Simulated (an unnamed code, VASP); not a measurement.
**CO: VASP beside the unnamed code**

```
CELL_PARAMETERS angstrom
2.83407 -2.78543 -0.13006
2.83407 2.78543 -0.13006
-1.48392 0.00000 7.65345
ATOMIC_POSITIONS crystal
C 0.24362 0.24362 0.20504
C 0.75638 0.75638 0.79496
O 0.82974 0.82974 0.67142
O 0.17026 0.17026 0.32858
```

Alike in both runs: task relaxation of cell and atoms; functional PBE; k mesh 6 × 6 × 4; occupations gaussian, width 0.02 eV; no spin polarisation.

```csv
,VASP,unnamed code
version,VASP 6.6.1,unnamed code
potentials or method,"VASP PAW PBE potentials, release 64 (C, O)","scalar-relativistic, plane waves, PAW"
plane-wave cutoff (eV),600,420
valence electrons in the cell,20,20
```

```csv
,VASP,unnamed code,unnamed code less VASP
"gap on the k mesh at the Fermi level, each at its own relaxed structure (eV)",5.99,6.29,+0.299
relaxed volume (Å³/atom),27.02,29.94,+2.915
relaxed length of the cell vector where the two differ most in proportion (Å),6.904,7.796,+0.8918
```

One of these differences is far larger than is usual between the two programs; its cause wasn't traced.

Noted on VASP's run: the standard files for N, O and F lose accuracy on very short bonds.
